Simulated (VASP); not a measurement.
**BaTiO3: single point with PBEsol**

The system is BaTiO3.

```
CELL_PARAMETERS angstrom
3.97019 0.00000 0.00000
0.00000 3.97019 0.00000
0.00000 0.00000 3.97019
ATOMIC_POSITIONS crystal
Ba 0.00000 0.00000 0.00000
O 0.50000 0.50000 0.00000
O 0.00000 0.50000 0.50000
O 0.50000 0.00000 0.50000
Ti 0.50000 0.50000 0.50000
```

```
Program                : VASP 6.6.1
Task                   : single point
Functional             : PBEsol
Potentials or basis    : VASP PAW PBE potentials, release 64 (Ba_sv, O, Ti_sv)
Cutoff                 : 600 eV
k mesh                 : 8 × 8 × 8
Occupations            : gaussian, width 0.02 eV
Spin                   : no spin polarisation
Dipole correction      : no
Further INCAR settings : ALGO = Normal; EDIFF = 1e-06; NBANDS = 28
```

The pressure is 1.8 GPa. The band gap on the k mesh is 1.75 eV (least direct gap 1.87 eV).

Levels at points of the mesh, in eV from the valence-band top:
```tsv
k point	band 18	band 19	band 20	band 21	band 22	band 23
(0.00, 0.00, 0.00)	-0.12	-0.12	-0.12	1.75	1.75	1.75
(0.50, 0.00, 0.00)	-1.88	-0.72	-0.72	1.92	3.61	3.61
(0.50, 0.50, 0.00)	-0.86	-0.86	-0.10	3.62	3.62	4.04
(0.50, 0.50, 0.50)	0.00	0.00	0.00	4.32	4.32	4.32
```

Run time: 67 s on 1 thread of Intel Xeon 8481C, on a shared host, peak memory 0.23 GiB.

Caveat: the PAW data sets were made with another functional, which shifts forces and pressure a little; spin-orbit coupling is left out, which moves the levels of the heavy elements. A k mesh can miss the band edges.
